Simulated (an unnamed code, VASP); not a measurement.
# BaS: VASP beside the unnamed code

```xyz
2
Lattice="0.0000 3.5623 3.5194 3.5623 0.0000 3.5194 3.5623 3.5623 0.0000" Properties=species:S:1:pos:R:3 pbc="T T T"
Ba    0.0000    0.0000    0.0000
S     1.7812    1.7812    1.7597
```

Change from the starting cell: biaxial_xy strain +1.2%.

Alike in both runs: task single point; functional HSE06; k mesh 4 × 4 × 4; no spin polarisation.

|  | VASP | unnamed code |
| --- | --- | --- |
| version | VASP 6.6.1 | unnamed code |
| potentials or method | VASP PAW PBE potentials, release 64 (Ba_sv, S) | plane waves, PAW |
| plane-wave cutoff (eV) | 400 | 420 |
| occupations | gaussian, width 0.01 eV | fixed |
| valence electrons in the cell | 16 | 16 |

VASP gave:

| Item | Value |
| --- | --- |
| gap on the k mesh at the Fermi level (eV) | 3.59 |
| pressure (GPa) | -0.5 |

Q: Estimate the unnamed code's values.

A: gap on the k mesh at the Fermi level (eV): 3.59; pressure (GPa): -0.9.

The unnamed code's warnings: stress exchange threshold loose, stress scf threshold loose.

Neither program's run includes spin-orbit coupling.

Cost of the runs:

- unnamed code: 114 s of wall time on 4 threads (processor not recorded), started by `dft run input.yaml --threads 4 --pin off --max-ram 3686MiB --backend cpu --events-out ev --progress --plain --runs-dir out`.

Each run was timed once on a host shared with other jobs, which can slow it. A run may also have computed things that aren't shown. The unnamed code was a development build. These times show the scale of the cost.
